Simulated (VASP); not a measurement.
# TiCo2 (Fd-3m) in VASP: a series of runs

TiCo2 is run at these levels: PBEsol; tasks: single point.

Everything below comes from runs of VASP 6.6.1. Logs are shortened: lines on timing, memory, paths and dates and some standing lists are left out, and cuts for length are marked.

### Step 1. The cell of the first run

Symmetry: Fd-3m, No. 227, cubic system. The conventional cell has a = 6.553 Å, b = 6.553 Å, c = 6.553 Å, α = 90.00°, β = 90.00°, γ = 90.00°. Ti (site symmetry -43m) has 12 Co at 2.72 Å and 4 Ti at 2.84 Å within 3.6 Å. Within 3.1 Å of Co (site symmetry -3m) lie 6 Co at 2.32 Å and 6 Ti at 2.72 Å.

### Step 2. Single point, PBEsol

File INCAR:

```
ALGO = Fast
EDIFF = 1E-6
ENCUT = 520
GGA = PS
ISIF = 2
ISMEAR = 0
LASPH = True
LCHARG = False
LREAL = False
LWAVE = False
NBANDS = 39
NELM = 100
PREC = Accurate
SIGMA = 0.15
```

File KPOINTS:

```
k-points
0
Gamma
  12 12 12
```

File POSCAR:

```
TiCo2
1.0
    0.0000000000      3.2763183082      3.2763183082
    3.2763183082      0.0000000000      3.2763183082
    3.2763183082      3.2763183082      0.0000000000
Ti Co
2 4
Direct
    0.5000000000      0.5000000000      0.5000000000
    0.7500000000      0.7500000000      0.7500000000
    0.1250000000      0.1250000000      0.1250000000
    0.6250000000      0.1250000000      0.1250000000
    0.1250000000      0.1250000000      0.6250000000
    0.1250000000      0.6250000000      0.1250000000
```

Potentials or basis: VASP PAW PBE potentials, release 64 (Ti_sv, Co).

On the command line:

```
> cat potpaw_PBE.64/Ti_sv/POTCAR potpaw_PBE.64/Co/POTCAR > POTCAR
> mpirun -np 1 vasp_std > vasp.out
```

OUTCAR:

```text
EDIFF = 1E-6
   ENCUT = 520
   GGA = PS
   ISIF = 2
   ISMEAR = 0
   LASPH = True
   LREAL = False
   NELM = 100
   PREC = Accurate

 ion  position               nearest neighbor table
   1  0.500  0.500  0.500-   3 2.72   5 2.72   6 2.72   3 2.72   4 2.72   5 2.72   3 2.72   4 2.72
                             6 2.72   4 2.72   5 2.72   6 2.72   2 2.84   2 2.84   2 2.84   2 2.84
   2  0.750  0.750  0.750-   4 2.72   5 2.72   6 2.72   3 2.72   4 2.72   6 2.72   3 2.72   4 2.72
                             5 2.72   3 2.72   5 2.72   6 2.72   1 2.84   1 2.84   1 2.84   1 2.84
   3  0.125  0.125  0.125-   4 2.32   5 2.32   6 2.32   5 2.32   6 2.32   4 2.32   1 2.72   2 2.72
                             1 2.72   2 2.72   1 2.72   2 2.72
   4  0.625  0.125  0.125-   3 2.32   5 2.32   6 2.32   3 2.32   5 2.32   6 2.32   2 2.72   1 2.72
                             1 2.72   2 2.72   2 2.72   1 2.72
   5  0.125  0.125  0.625-   3 2.32   3 2.32   4 2.32   6 2.32   6 2.32   4 2.32   1 2.72   2 2.72
                             1 2.72   2 2.72   1 2.72   2 2.72
   6  0.125  0.625  0.125-   3 2.32   5 2.32   3 2.32   4 2.32   5 2.32   4 2.32   2 2.72   1 2.72
                             2 2.72   2 2.72   1 2.72   1 2.72

  LATTYP: Found a face centered cubic cell.
 ALAT       =     6.5526366164

  Lattice vectors:

 A1 = (   0.0000000000,   3.2763183082,   3.2763183082)
 A2 = (   3.2763183082,   0.0000000000,   3.2763183082)
 A3 = (   3.2763183082,   3.2763183082,   0.0000000000)

Analysis of symmetry for initial positions (statically):
=====================================================================
 Subroutine PRICEL returns:
 Original cell was already a primitive cell.

 Routine SETGRP: Setting up the symmetry group for a
 face centered cubic supercell.

 Subroutine GETGRP returns: Found 48 space group operations
 (whereof 24 operations were pure point group operations)
 out of a pool of 48 trial point group operations.

The static configuration has the point symmetry T_d .
 The point group associated with its full space group is O_h .

Analysis of symmetry for dynamics (positions and initial velocities):
=====================================================================
 Subroutine PRICEL returns:
 Original cell was already a primitive cell.

 Routine SETGRP: Setting up the symmetry group for a
 face centered cubic supercell.

 Subroutine GETGRP returns: Found 48 space group operations
 (whereof 24 operations were pure point group operations)
 out of a pool of 48 trial point group operations.

The dynamic configuration has the point symmetry T_d .
 The point group associated with its full space group is O_h .

 Subroutine INISYM returns: Found 48 space group operations
 (whereof 24 operations are pure point group operations),
 and found     1 'primitive' translations

----------------------------------------------------------------------------------------

                                     Primitive cell

  volume of cell :      70.3377

  direct lattice vectors                    reciprocal lattice vectors
     0.000000000  3.276318308  3.276318308    -0.152610324  0.152610324  0.152610324
     3.276318308  0.000000000  3.276318308     0.152610324 -0.152610324  0.152610324
     3.276318308  3.276318308  0.000000000     0.152610324  0.152610324 -0.152610324

  length of vectors
     4.633413786  4.633413786  4.633413786     0.264328836  0.264328836  0.264328836

  position of ions in fractional coordinates (direct lattice)
     0.500000000  0.500000000  0.500000000
     0.750000000  0.750000000  0.750000000
     0.125000000  0.125000000  0.125000000
     0.625000000  0.125000000  0.125000000
     0.125000000  0.125000000  0.625000000
     0.125000000  0.625000000  0.125000000

  ion indices of the primitive-cell ions
   primitive index   ion index
                 1           1
                 2           2
                 3           3
                 4           4
                 5           5
                 6           6

----------------------------------------------------------------------------------------

 KPOINTS: k-points

Automatic generation of k-mesh.
 Grid dimensions read from file:
 generate k-points for:   12   12   12

 Generating k-lattice:

  Cartesian coordinates                     Fractional coordinates (reciprocal lattice)
    -0.012717527  0.012717527  0.012717527     0.083333333  0.000000000  0.000000000
     0.012717527 -0.012717527  0.012717527     0.000000000  0.083333333  0.000000000
     0.012717527  0.012717527 -0.012717527     0.000000000  0.000000000  0.083333333

  Length of vectors
     0.022027403  0.022027403  0.022027403

  Shift w.r.t. Gamma in fractional coordinates (k-lattice)
     0.000000000  0.000000000  0.000000000

 Subroutine IBZKPT returns following result:
 ===========================================

 Found     72 irreducible k-points:

 Following reciprocal coordinates:
            Coordinates               Weight
  0.000000  0.000000  0.000000      1.000000
  0.083333  0.000000  0.000000      8.000000
  0.166667  0.000000  0.000000      8.000000
  0.250000  0.000000  0.000000      8.000000
  0.333333  0.000000  0.000000      8.000000
  0.416667  0.000000  0.000000      8.000000
[... 16 lines left out ...]
  0.500000  0.166667  0.000000     24.000000
 -0.416667  0.166667  0.000000     24.000000
 [... further k-points ...]
   k-points           NKPTS =     72   k-points in BZ     NKDIM =     72   number of bands    NBANDS=     39
   number of dos      NEDOS =    301   number of ions     NIONS =      6
   total plane-waves  NPLWV =  46656
   dimension x,y,z NGX =    36 NGY =   36 NGZ =   36
   dimension x,y,z NGXF=    72 NGYF=   72 NGZF=   72
   ions per type =               2   4
   NGX,Y,Z   is equivalent  to a cutoff of  12.92, 12.92, 12.92 a.u.
   NGXF,Y,Z  is equivalent  to a cutoff of  25.83, 25.83, 25.83 a.u.
 SYSTEM =  unknown system
   PREC   = accura    normal or accurate (medium, high low for compatibility)
   ISTART =      0    job   : 0-new  1-cont  2-samecut
   ICHARG =      2    charge: 1-file 2-atom 10-const
   ISPIN  =      1    spin polarized calculation?
   LNONCOLLINEAR =      F non collinear calculations
   LSORBIT =      F    spin-orbit coupling
   LASPH  =      T    aspherical Exc in radial PAW
   ENCUT  =  520.0 eV  38.22 Ry    6.18 a.u.   8.62  8.62  8.62*2*pi/ulx,y,z
   NELM   =    100;   NELMIN=  2; NELMDL= -5     # of ELM steps
   EDIFF  = 0.1E-05   stopping-criterion for ELM
   LREAL  =      F    real-space projection
   EDIFFG = 0.1E-04   stopping-criterion for IOM
   NSW    =      0    number of steps for IOM
   IBRION =     -1    ionic relax: 0-MD 1-quasi-New 2-CG
   NFREE  =      0    steps in history (QN), initial steepest desc. (CG)
   ISIF   =      2    stress and relaxation
   ISYM   =      2    0-nonsym 1-usesym 2-fastsym
   POTIM  = 0.5000    time-step for ionic-motion
   TEBEG  =    0.0;   TEEND  =   0.0 temperature during run
   PSTRESS=    0.0 pullay stress
   NELECT =      60.0000    total number of electrons
   NUPDOWN=      -1.0000    fix difference up-down
   EMIN   =  10.00;   EMAX   =-10.00  energy-range for DOS
   EFERMI =   0.00;   METHOD = LEGACY
   ISMEAR =     0;   SIGMA  =   0.15  broadening in eV -4-tet -1-fermi 0-gaus
   EFERMI_NEDOS =   21; number of points for ismear=-14 and -15
   IALGO  =     68    algorithm
   IMIX   =      4    mixing-type and parameters
     AMIX     =   0.40;   BMIX     =  1.00
     AMIX_MAG =   1.60;   BMIX_MAG =  1.00
  volume/ion in A,a.u.               =      11.72        79.11
  Fermi-wavevector in a.u.,A,eV,Ry     =   1.552610  2.934008 32.798192  2.410599
  Thomas-Fermi vector in A             =   2.656961
   LORBIT       =      0    0 simple, 1 ext, 2 COOP (PROOUT), +10 PAW based schemes
   GGA     = PS    functional components
   LHFCALC =     F    Hartree Fock is set to
   AEXX    =    0.0000 exact exchange contribution
   IVDW    =     0    specifies the selected vdW correction
   LEPSILON=     F    determine dielectric tensor
   LRPA    =     F    only Hartree local field effects (RPA)
 non-spin polarized calculation
 RMM-DIIS sequential band-by-band and
 Gauss-broadening in eV      SIGMA  =   0.15
  energy-cutoff  :      520.00
  volume of cell :       70.34
 maximum number of plane-waves:      1924
   NGX = 17   NGY = 17   NGZ = 17

 number of electron      59.9999979 magnetization

 Free energy of the ion-electron system (eV)
  ---------------------------------------------------
  ext. energy  EPLUGINS =         0.00000000
  ---------------------------------------------------
  free energy    TOTEN  =       -49.77024440 eV

  energy without entropy =      -49.67670199  energy(sigma->0) =      -49.72347320

 E-fermi :  10.6083     XC(G=0): -13.3250

 val. band max:       10.6074084672   @ k =   0.5000   0.3333   0.1667
 cond. band min:      10.6138332919   @ k =   0.2500   0.0833   0.0000
 fundamental gap:      0.0064248248
 Fermi energy:        10.6083030215

 k-point     1 :       0.0000    0.0000    0.0000
  band No.  band energies     occupation
      1     -46.2286      2.00000
      2     -46.1189      2.00000
      3     -22.6460      2.00000
      4     -22.6460      2.00000
      5     -22.6460      2.00000
      6     -22.4151      2.00000
[... 31 lines left out ...]
     38      12.0432      0.00000
     39      13.3223      0.00000

 k-point     2 :       0.0833    0.0000    0.0000
  band No.  band energies     occupation
      1     -46.2272      2.00000
      2     -46.1203      2.00000
      3     -22.6477      2.00000
      4     -22.6477      2.00000
      5     -22.6454      2.00000
      6     -22.4162      2.00000
[... 913 lines left out ...]
     38      12.5409      0.00000
     39      13.1794      0.00000

 k-point    24 :      -0.4167    0.1667    0.0000
  band No.  band energies     occupation
      1     -46.1964      2.00000
      2     -46.1508      2.00000
      3     -22.6920      2.00000
      4     -22.6744      2.00000
      5     -22.6116      2.00000
      6     -22.4530      2.00000
[... 31 lines left out ...]
     38      12.4110      0.00000
     39      13.0676      0.00000

 [... further k-points ...]

------------------------ aborting loop because EDIFF is reached ----------------------------------------

  FORCE on cell =-STRESS in cart. coord.  units (eV):
  Direction    XX          YY          ZZ          XY          YZ          ZX
  --------------------------------------------------------------------------------------
  -------------------------------------------------------------------------------------
  Total       -0.2669187     -0.2669187     -0.2669187      0.0000000      0.0000000      0.0000000
  in kB       -6.0799684     -6.0799684     -6.0799684      0.0000000      0.0000000      0.0000000
  external PRESSURE =      -6.0799684 kB  Pullay stress =       0.0000000 kB

 VOLUME and BASIS-vectors are now :
 -----------------------------------------------------------------------------
  energy-cutoff  :      520.00
  volume of cell :       70.34
      direct lattice vectors                 reciprocal lattice vectors
     0.000000000  3.276318308  3.276318308    -0.152610324  0.152610324  0.152610324
     3.276318308  0.000000000  3.276318308     0.152610324 -0.152610324  0.152610324
     3.276318308  3.276318308  0.000000000     0.152610324  0.152610324 -0.152610324

 POSITION                                       TOTAL-FORCE (eV/Angst)
 -----------------------------------------------------------------------------------
      3.27632      3.27632      3.27632         0.000000      0.000000      0.000000
      4.91448      4.91448      4.91448        -0.000000     -0.000000     -0.000000
      0.81908      0.81908      0.81908        -0.000000      0.000000     -0.000000
      0.81908      2.45724      2.45724        -0.000000      0.000000     -0.000000
      2.45724      2.45724      0.81908        -0.000000      0.000000     -0.000000
      2.45724      0.81908      2.45724        -0.000000      0.000000     -0.000000
 -----------------------------------------------------------------------------------
    total drift:                                0.000000      0.000000      0.000000

  FREE ENERGIE OF THE ION-ELECTRON SYSTEM (eV)
  ---------------------------------------------------
  free  energy   TOTEN  =       -49.7702443996 eV

  energy  without entropy=      -49.6767019913  energy(sigma->0) =      -49.72347320
```

Run time: 4.1 min. Hardware: 1 thread of Intel Xeon 6975P-C (Granite Rapids), shared host; peak memory 0.31 GiB.

What came out:

| Property | Result |
| --- | --- |
| Free energy | -49.7702 eV |
| Pressure | -0.6 GPa |
| Band gap on the k mesh | zero (bands 30 and 31 overlap by 0.81 eV) |

Levels at points of the mesh, in eV from the Fermi level:
```
           k point  band 28  band 29  band 30  band 31  band 32  band 33
(0.00, 0.00, 0.00)    -0.64    -0.56    -0.56    -0.56     0.86     0.86
(0.50, 0.00, 0.00)    -0.38    -0.38     0.14     0.14     0.57     0.57
(0.50, 0.50, 0.00)    -0.58    -0.53    -0.53    -0.02    -0.02     0.93
```

Caveat: the PAW data sets were made with another functional, which shifts forces and pressure a little; the run has no spin polarisation. Spin polarisation is off, so any magnetic state and its effect on volume and gap are missing.

[end of part 1 of 2]
